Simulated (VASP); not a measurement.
Here is a VASP 6.6.1 calculation.

Contents of INCAR:

```
SYSTEM = AlRu
  PREC = Accurate
  ENCUT = 500
  EDIFF = 1E-6
  ISMEAR = 0
  SIGMA = 0.1
  LREAL = .FALSE.
  LASPH = .TRUE.
  NELM = 120
  ALGO = Normal
  ISIF = 2
  LWAVE = .FALSE.
  LCHARG = .FALSE.
  GGA = PE
  NBANDS = 16
  GGA_COMPAT = .FALSE.
```

The input KPOINTS:

```
Automatic mesh
0
G
  14 14 14
  0 0 0
```

Contents of POSCAR:

```
AlRu
1.0
    3.0037825166      0.0000000000      0.0000000000
    0.0000000000      3.0037825166      0.0000000000
    0.0000000000      0.0000000000      3.0037825166
Ru Al
1 1
Direct
    0.0000000000      0.0000000000      0.0000000000
    0.5000000000      0.5000000000      0.5000000000
```

Potentials or basis: VASP PAW PBE potentials, release 64 (Ru_pv, Al).

Command:

```console
$ cat potpaw_PBE.64/Ru_pv/POTCAR potpaw_PBE.64/Al/POTCAR > POTCAR
$ mpirun -np 1 vasp_std > vasp.out
```

**Question.** What does it give for the band gap on the k mesh?

**Answer.** Zero (an odd number of electrons rules out a gap without spin polarisation).

**Question.** Predict the pressure.

**Answer.** 0.0 GPa.

The PBE single point behind this (2 atoms in its input) needed 13 s (wall time) on one MPI rank of Intel Xeon (Emerald Rapids). The host was shared with other jobs, which can slow a run.
